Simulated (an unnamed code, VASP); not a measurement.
Si: VASP beside the unnamed code

INCAR

```
  PREC = Accurate
  ENCUT = 600
  EDIFF = 1E-6
  ISMEAR = 0
  SIGMA = 0.1
  LREAL = False
  LASPH = True
  NELM = 80
  ALGO = Normal
  ISIF = 3
  LWAVE = False
  LCHARG = False
  GGA = PE
  IVDW = 12
  IBRION = 2
  NSW = 80
  EDIFFG = -0.05
```

File KPOINTS:

```
Automatic mesh
0
Gamma
  6 6 1
```

Contents of POSCAR:

```
Si
1.0
    3.1277939922      0.0000000000      0.0000000000
   -1.5638969961      2.7087490551      0.0000000000
    0.0000000000      0.0000000000     30.3512672586
Si
4
Direct
    0.0000000000      0.0000000000      0.5711557781
    0.0000000000      0.0000000000      0.4288442219
    0.3333333333      0.6666666667      0.4288237727
    0.6666666667      0.3333333333      0.5711762273
```

Input for the unnamed code:

```yaml
crystal:
  lattice:
    - [3.1277939922, 0.0, 0.0]
    - [-1.5638969961, 2.7087490551, 0.0]
    - [0.0, 0.0, 30.3512672586]
  atoms:
    - { symbol: Si, position: [0.0, 0.0, 0.5711557781] }
    - { symbol: Si, position: [0.0, 0.0, 0.4288442219] }
    - { symbol: Si, position: [0.3333333333, 0.6666666667, 0.4288237727] }
    - { symbol: Si, position: [0.6666666667, 0.3333333333, 0.5711762273] }
basis:
  ecutwfc: 420
kpoints:
  mp_grid: { grid: [6, 6, 1] }
hamiltonian:
  xc: pbe
  dispersion: d3bj
scf:
  occupations: { method: gaussian, width: 0.1 }
output:
  forces: true
  stress: true
  eigenvalues: true
relax:
  adjacent_minimum: "off"
  f_tol: 0.05
  max_steps: 60
  cell: { stress_tol: 0.5 }
```

Alike in both runs: task relaxation of cell and atoms; functional PBE; dispersion D3(BJ); k mesh 6 × 6 × 1; occupations gaussian, width 0.1 eV; no spin polarisation.

|  | VASP | unnamed code |
| --- | --- | --- |
| version | VASP 6.6.1 | unnamed code |
| potentials or method | VASP PAW PBE potentials, release 64 (Si), cutoff 600 eV | scalar-relativistic, plane waves, PAW |
| valence electrons in the cell | 16 | 16 |

The unnamed code gave:

- gap on the k mesh at the Fermi level, each at its own relaxed structure (eV): none
- relaxed volume (Å³/atom): 88.58
- relaxed cell length with the largest relative difference (Å): 28.088

Problem. Estimate VASP's values.

Solution. gap on the k mesh at the Fermi level, each at its own relaxed structure (eV): none; relaxed volume (Å³/atom): 74.76; relaxed cell length with the largest relative difference (Å): 23.515.

A gap of «none» marks a metal or a gap that the smearing closes. One of these differences is far larger than is usual between the two programs; its cause wasn't traced.

The k mesh is coarse, so the values compare programs but aren't converged. Noted on VASP's run: the volume moved by over 15 %.

How long it took:

- unnamed code: 30 s of wall time on 1 thread of an Arm Neoverse V2, started by `dft run input.yaml --threads 1 --pin off --max-ram 2560MiB --backend cpu --events-out ev --progress --plain --runs-dir out`.

Each time is that of a single run on a shared host, so it is rough. The unnamed code's time covers its whole relaxation, of 13 steps. The unnamed code was a development build.
